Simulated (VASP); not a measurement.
# KBr in VASP: a series of runs

Aim: see how the results for KBr move with the level of theory and the settings. Levels: MS2, RPBE+D3(BJ), RPBE+D4. Tasks: single point, relaxation of cell and atoms.

All numbers are computed with VASP 6.6.1; they aren't measurements. Logs are shortened: lines on timing, memory, paths and dates and some standing lists are left out, and cuts for length are marked.

### Step 1. The cell of the first run

Symmetry: I4mm, No. 107, tetragonal system. Conventional cell: a = 4.667 Å, b = 4.667 Å, c = 6.666 Å, α = 90.00°, β = 90.00°, γ = 90.00°. Within 4.3 Å of Br (site symmetry 4mm) lie 6 K at 3.29 to 3.37 Å. K (site symmetry 4mm) has 6 Br at 3.29 to 3.37 Å within 4.3 Å.

### Step 2. Single point, MS2 (last atom moved by 0.04 Å along z, cell strained by +1.0% along z)

The input, INCAR:

```
ADDGRID = False
ALGO = Normal
EDIFF = 1E-6
EFERMI = MIDGAP
ENCUT = 340
GGA_COMPAT = False
ISIF = 2
ISMEAR = 0
LASPH = True
LCHARG = False
LMIXTAU = True
LREAL = False
LWAVE = False
METAGGA = MS2
NBANDS = 18
NELM = 120
PREC = Accurate
SIGMA = 0.03
```

The input, KPOINTS:

```
Automatic mesh
0
Gamma
  6 6 6
  0 0 0
```

The input, POSCAR:

```
KBr
1.0
    0.0000000000      3.3000000000      3.3330000000
    3.3000000000      0.0000000000      3.3330000000
    3.3000000000      3.3000000000      0.0000000000
Br K
1 1
Direct
    0.5000000000      0.5000000000      0.5000000000
    0.0060606100      0.0060606100     -0.0060606100
```

Potentials or basis: VASP PAW PBE potentials, release 64 (Br, K_sv).

The run is started by

```bash
cat potpaw_PBE.64/Br/POTCAR potpaw_PBE.64/K_sv/POTCAR > POTCAR
mpirun -np 1 vasp_std > vasp.out
```

OUTCAR:

```text
EDIFF = 1E-6
   EFERMI = MIDGAP
   ENCUT = 340
   ISIF = 2
   ISMEAR = 0
   LASPH = True
   LREAL = False
   METAGGA = MS2
   NELM = 120
   PREC = Accurate

 Found     30 irreducible k-points:

 Following reciprocal coordinates:
            Coordinates               Weight
  0.000000  0.000000  0.000000      1.000000
  0.166667  0.000000  0.000000      8.000000
  0.333333  0.000000  0.000000      8.000000
  0.500000 -0.000000  0.000000      4.000000
  0.166667  0.166667  0.000000      2.000000
  0.333333  0.166667  0.000000      8.000000
   k-points           NKPTS =     30   k-points in BZ     NKDIM =     30   number of bands    NBANDS=     18
   number of dos      NEDOS =    301   number of ions     NIONS =      2
   total plane-waves  NPLWV =  21952
   dimension x,y,z NGX =    28 NGY =   28 NGZ =   28
   dimension x,y,z NGXF=    56 NGYF=   56 NGZF=   56
   ions per type =               1   1
   NGX,Y,Z   is equivalent  to a cutoff of   9.92,  9.92,  9.97 a.u.
   NGXF,Y,Z  is equivalent  to a cutoff of  19.85, 19.85, 19.95 a.u.
 SYSTEM =  unknown system
   PREC   = accura    normal or accurate (medium, high low for compatibility)
   ISTART =      0    job   : 0-new  1-cont  2-samecut
   ICHARG =      2    charge: 1-file 2-atom 10-const
   ISPIN  =      1    spin polarized calculation?
   LNONCOLLINEAR =      F non collinear calculations
   LSORBIT =      F    spin-orbit coupling
   LASPH  =      T    aspherical Exc in radial PAW
   ENCUT  =  340.0 eV  24.99 Ry    5.00 a.u.   7.05  7.05  7.02*2*pi/ulx,y,z
   NELM   =    120;   NELMIN=  2; NELMDL= -5     # of ELM steps
   EDIFF  = 0.1E-05   stopping-criterion for ELM
   LREAL  =      F    real-space projection
   EDIFFG = 0.1E-04   stopping-criterion for IOM
   NSW    =      0    number of steps for IOM
   IBRION =     -1    ionic relax: 0-MD 1-quasi-New 2-CG
   NFREE  =      0    steps in history (QN), initial steepest desc. (CG)
   ISIF   =      2    stress and relaxation
   ISYM   =      2    0-nonsym 1-usesym 2-fastsym
   POTIM  = 0.5000    time-step for ionic-motion
   TEBEG  =    0.0;   TEEND  =   0.0 temperature during run

   SCALEE = 1.0000    scale energy and forces
   PSTRESS=    0.0 pullay stress
   NELECT =      16.0000    total number of electrons
   NUPDOWN=      -1.0000    fix difference up-down
   EMIN   =  10.00;   EMAX   =-10.00  energy-range for DOS
   EFERMI =   0.00;   METHOD = MIDGAP
   ISMEAR =     0;   SIGMA  =   0.03  broadening in eV -4-tet -1-fermi 0-gaus
   EFERMI_NEDOS =   21; number of points for ismear=-14 and -15
   IALGO  =     38    algorithm
   IMIX   =      4    mixing-type and parameters
     AMIX     =   0.40;   BMIX     =  1.00
     AMIX_MAG =   1.60;   BMIX_MAG =  1.00
  volume/ion in A,a.u.               =      36.30       244.94
  Fermi-wavevector in a.u.,A,eV,Ry     =   0.988896  1.868742 13.305334  0.977914
  Thomas-Fermi vector in A             =   2.120455
   LORBIT       =      0    0 simple, 1 ext, 2 COOP (PROOUT), +10 PAW based schemes
   METAGGA = MS2    functional components
   LHFCALC =     F    Hartree Fock is set to
   AEXX    =    0.0000 exact exchange contribution
   IVDW    =     0    specifies the selected vdW correction
   LEPSILON=     F    determine dielectric tensor
   LRPA    =     F    only Hartree local field effects (RPA)

   CSHIFT  =0.1000    complex shift for real part using Kramers Kronig

   OMEGAMAX=  -1.0    maximum frequency
 non-spin polarized calculation
 Gauss-broadening in eV      SIGMA  =   0.03
  energy-cutoff  :      340.00
  volume of cell :       72.59
 maximum number of plane-waves:      1046
   NGX = 15   NGY = 15   NGZ = 13

 number of electron      15.9999998 magnetization

 Free energy of the ion-electron system (eV)
  ---------------------------------------------------
  ext. energy  EPLUGINS =         0.00000000
  ---------------------------------------------------
  free energy    TOTEN  =       -12.59643208 eV

  energy without entropy =      -12.59643208  energy(sigma->0) =      -12.59643208

 E-fermi :   0.4378     XC(G=0):  -7.5710

 val. band max:       -2.1137784911   @ k =   0.0000   0.0000   0.0000
 cond. band min:       2.9894231230   @ k =   0.0000   0.0000   0.0000
 fundamental gap:      5.1032016141
 Fermi energy:         0.4378223160

 k-point     1 :       0.0000    0.0000    0.0000
  band No.  band energies     occupation
      1     -31.2231      2.00000
      2     -14.7215      2.00000
      3     -13.5949      2.00000
      4     -13.5940      2.00000
      5     -13.5940      2.00000
      6      -2.1183      2.00000
[... 10 lines left out ...]
     17      14.1274      0.00000
     18      14.2426      0.00000

 k-point     2 :       0.1667    0.0000    0.0000
  band No.  band energies     occupation
      1     -31.2219      2.00000
      2     -14.7665      2.00000
      3     -13.5964      2.00000
      4     -13.5950      2.00000
      5     -13.5303      2.00000
      6      -2.4499      2.00000
[... 10 lines left out ...]
     17      12.7746      0.00000
     18      12.8130      0.00000

 k-point     3 :       0.3333    0.0000    0.0000
  band No.  band energies     occupation
      1     -31.2196      2.00000
      2     -14.8452      2.00000
      3     -13.5991      2.00000
      4     -13.5967      2.00000
      5     -13.4137      2.00000
      6      -2.9939      2.00000
[... 10 lines left out ...]
     17      11.0626      0.00000
     18      13.0134      0.00000

 k-point     4 :       0.5000   -0.0000    0.0000
  band No.  band energies     occupation
      1     -31.2185      2.00000
      2     -14.8803      2.00000
      3     -13.6005      2.00000
      4     -13.5976      2.00000
      5     -13.3592      2.00000
      6      -3.2265      2.00000
[... 10 lines left out ...]
     17      10.2428      0.00000
     18      12.4943      0.00000

 k-point     5 :       0.1667    0.1667    0.0000
  band No.  band energies     occupation
      1     -31.2216      2.00000
      2     -14.7561      2.00000
      3     -13.6019      2.00000
      4     -13.6019      2.00000
      5     -13.5331      2.00000
      6      -2.5253      2.00000
[... 10 lines left out ...]
     17      12.3667      0.00000
     18      12.3667      0.00000

 k-point     6 :       0.3333    0.1667    0.0000
  band No.  band energies     occupation
      1     -31.2197      2.00000
      2     -14.7880      2.00000
      3     -13.6067      2.00000
      4     -13.6063      2.00000
      5     -13.4814      2.00000
      6      -2.8522      2.00000
[... 10 lines left out ...]
     17      11.4786      0.00000
     18      12.8202      0.00000

 [... further k-points ...]
[... 5 lines left out ...]
  --------------------------------------------------------------------------------------
  -------------------------------------------------------------------------------------
  Total        0.0330572      0.0330572     -0.0960376      0.0000000      0.0000000     -0.0000000
  in kB        0.7295980      0.7295980     -2.1196231      0.0000000      0.0000000     -0.0000000
  external PRESSURE =      -0.2201424 kB  Pullay stress =       0.0000000 kB

 VOLUME and BASIS-vectors are now :
 -----------------------------------------------------------------------------
  energy-cutoff  :      340.00
  volume of cell :       72.59
      direct lattice vectors                 reciprocal lattice vectors
     0.000000000  3.300000000  3.333000000    -0.151515152  0.151515152  0.150015002
     3.300000000  0.000000000  3.333000000     0.151515152 -0.151515152  0.150015002
     3.300000000  3.300000000  0.000000000     0.151515152  0.151515152 -0.150015002

 POSITION                                       TOTAL-FORCE (eV/Angst)
 -----------------------------------------------------------------------------------
      3.30000      3.30000      3.33300         0.000000      0.000000      0.045324
      3.30000      3.30000      0.04040         0.000000      0.000000     -0.045324
 -----------------------------------------------------------------------------------
    total drift:                               -0.000000     -0.000000      0.000038

  FREE ENERGIE OF THE ION-ELECTRON SYSTEM (eV)
  ---------------------------------------------------
  free  energy   TOTEN  =       -12.5964320835 eV

  energy  without entropy=      -12.5964320835  energy(sigma->0) =      -12.59643208
```

Run time: 94 s. Hardware: 1 thread of Intel Xeon 6975P-C (Granite Rapids), shared host; peak memory 0.17 GiB.

Results:

```
Free energy            : -12.5964 eV
Pressure               : 0.0 GPa
Largest force          : 0.045 eV/Å
Band gap on the k mesh : 5.10 eV
```

Forces on the atoms (eV/Å):
```
Br   0.000  0.000  0.045
K    0.000  0.000 -0.045
```

Levels at points of the mesh, in eV from the valence-band top:
```
           k point  band 6  band 7  band 8  band 9  band 10  band 11
(0.00, 0.00, 0.00)    0.00    0.00    0.00    5.10     8.25     8.31
(0.50, 0.00, 0.00)   -1.11   -0.31   -0.31    7.11     8.76    10.57
(0.50, 0.50, 0.00)   -0.79   -0.27   -0.27    6.40     8.00     9.84
(0.50, 0.00, 0.50)   -0.78   -0.28   -0.28    6.39     8.01     9.91
```

Caveat: the cell differs from its parent crystal (last atom moved by 0.04 Å along z, cell strained by +1.0% along z); the PAW data sets were made with another functional, which shifts forces and pressure a little.

### Step 3. Single point, MS2 (last atom moved by 0.04 Å along z, cell strained by +1.0% along z)

Edit INCAR of step 2 so:

```diff
@@ -4,3 +4,3 @@
 EFERMI = MIDGAP
-ENCUT = 340
+ENCUT = 650
 GGA_COMPAT = False
@@ -14,3 +14,3 @@
 METAGGA = MS2
-NBANDS = 18
+NBANDS = 28
 NELM = 120
```

The input, KPOINTS:

```
Automatic mesh
0
Gamma
  11 11 11
  0 0 0
```

POSCAR is that of step 2.

Potentials or basis: VASP PAW PBE potentials, release 64 (Br, K_sv).

The run is started by

```bash
cat potpaw_PBE.64/Br/POTCAR potpaw_PBE.64/K_sv/POTCAR > POTCAR
mpirun -np 1 vasp_std > vasp.out
```

It took 24 min on 1 thread of Intel Xeon 6975P-C (Granite Rapids), shared host; peak memory 0.49 GiB.

Results (log left out):

| Item | Value |
| --- | --- |
| Free energy | -12.5959 eV |
| Pressure | 0.0 GPa |
| Largest force | 0.045 eV/Å |
| Band gap on the k mesh | 5.10 eV |

Forces on the atoms (eV/Å):
```
Br   0.000  0.000  0.045
K    0.000  0.000 -0.045
```

Stress tensor (GPa, compression positive):
```
 0.12  0.00  0.00
 0.00  0.12  0.00
 0.00  0.00 -0.16
```

Levels at points of the mesh, in eV from the valence-band top:
| k point | band 6 | band 7 | band 8 | band 9 | band 10 | band 11 |
| --- | --- | --- | --- | --- | --- | --- |
| (0.00, 0.00, 0.00) | 0.00 | 0.00 | 0.00 | 5.10 | 8.25 | 8.31 |

Caveat: the cell differs from its parent crystal (last atom moved by 0.04 Å along z, cell strained by +1.0% along z); the PAW data sets were made with another functional, which shifts forces and pressure a little.

(Continued in part 2 of 2.)
